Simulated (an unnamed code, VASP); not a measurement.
SnO2 in VASP and in the unnamed code

```
Sn O
1.0
     1.61027    0.92969    4.70833
    -1.61027    0.92969    4.70833
     0.00000   -1.85938    4.70833
Sn O
1 2
Direct
  0.50000 0.50000 0.50000
  0.23207 0.23207 0.23207
  0.76793 0.76793 0.76793
```

Alike in both runs: task single point; functional PBE; k mesh 12 × 12 × 12; occupations gaussian, width 0.02 eV; no spin polarisation.

```csv
,VASP,unnamed code
version,VASP 6.6.1,unnamed code
potentials or method,"VASP PAW PBE potentials, release 64 (Sn_d, O)","scalar-relativistic, plane waves, PAW"
plane-wave cutoff (eV),520,420
valence electrons in the cell,26,26
```

|  | VASP | unnamed code | unnamed code less VASP |
| --- | --- | --- | --- |
| gap on the k mesh at the Fermi level (eV) | 2.17 | 2.18 | +0.018 |
| least direct gap on the mesh (eV) | 2.49 | 2.50 | +0.012 |
| pressure (GPa) | 9.8 | 9.1 | -0.63 |
| traceless stress, the component that is largest in VASP (GPa) | -0.92 | -0.45 | +0.462 |
| rms of the force components (eV/Å) | 0.613 | 0.588 | -0.0250 |

Atom by atom the forces differ by 0.025 eV/Å (rms over components). With one functional, cell and mesh, what is left measures potentials, basis and numerics.
